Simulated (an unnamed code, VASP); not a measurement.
**Two plane-wave programs on LuHfF**

The input INCAR:

```
PREC     = Accurate       # precision mode
ENCUT    = 600            # plane-wave cutoff, eV
EDIFF    = 1E-7           # SCF threshold, eV
ISMEAR   = 0              # smearing method
SIGMA    = 0.1            # smearing width, eV
LREAL    = F              # projectors in reciprocal space
LASPH    = T              # aspherical terms in the spheres
NELM     = 100            # most SCF steps
ALGO     = Normal         # electronic algorithm
ISIF     = 3              # what is computed and relaxed
LWAVE    = F              # write WAVECAR
LCHARG   = F              # write CHGCAR
GGA      = PE             # functional
IBRION   = 2              # ionic algorithm
NSW      = 90             # ionic steps
EDIFFG   = -0.04          # ionic threshold
```

Contents of KPOINTS:

```
Automatic mesh
0
Gamma
  6 6 4
```

Contents of POSCAR:

```
LuHfF
1.0
    3.0165910500      0.0000000000      0.0000000000
   -1.5082955300      2.6124444800      0.0000000000
    0.0000000000      0.0000000000      6.9736896700
Lu Hf F
1 1 1
Direct
    0.3333333300      0.6666666700      0.0000000000
    0.3333333300      0.6666666700      0.5000000000
    0.0000000000      0.0000000000      0.5000000000
```

Input for the unnamed code:

```yaml
crystal:
  lattice:
    - [3.01659105, 0.0, 0.0]
    - [-1.50829553, 2.61244448, 0.0]
    - [0.0, 0.0, 6.97368967]
  atoms:
    - { symbol: Lu, position: [0.33333333, 0.66666667, 0.0] }
    - { symbol: Hf, position: [0.33333333, 0.66666667, 0.5] }
    - { symbol: F, position: [0.0, 0.0, 0.5] }
basis:
  ecutwfc: 420
kpoints:
  mp_grid: { grid: [6, 6, 4] }
hamiltonian:
  xc: pbe
scf:
  occupations: { method: gaussian, width: 0.1 }
  lower_state_search: "off"
output:
  forces: true
  stress: true
  eigenvalues: true
relax:
  adjacent_minimum: "off"
  f_tol: 0.04
  max_steps: 70
  cell: { stress_tol: 0.4 }
```

Alike in both runs: task relaxation of cell and atoms; functional PBE; k mesh 6 × 6 × 4; occupations gaussian, width 0.1 eV; no spin polarisation.

```csv
,VASP,unnamed code
version,VASP 6.6.1,unnamed code
potentials or method,"VASP PAW PBE potentials, release 64 (Lu, Hf_pv, F), cutoff 600 eV","scalar-relativistic, plane waves, PAW"
valence electrons in the cell,42,58
```

```tsv
	VASP	unnamed code	unnamed code less VASP
gap on the k mesh at the Fermi level, each at its own relaxed structure (eV)	none	none	-
relaxed volume (Å³/atom)	24.12	24.51	+0.396
relaxed cell length with the largest relative difference (Å)	3.607	3.638	+0.0312
```

A gap of «none» marks a metal or a gap that the smearing closes. VASP's potentials hold 42 valence electrons a cell and the unnamed code's 58, so a difference there can come from the potentials and not from the codes.

The k mesh is coarse, so the values compare programs but aren't converged. Neither program's run includes spin-orbit coupling. Noted on VASP's run: the volume moved by over 15 %.

How long it took:

- unnamed code: 221 s of wall time on 1 thread of an Intel Xeon at 2.5 GHz (Skylake/Cascade Lake), started by `dft run input.yaml --threads 1 --pin off --max-ram 2560MiB --backend cpu --events-out ev --progress --plain --runs-dir out`.

Each time is that of a single run on a shared host, so it is rough. The unnamed code's time covers its whole relaxation, of 11 steps. The unnamed code was a development build.
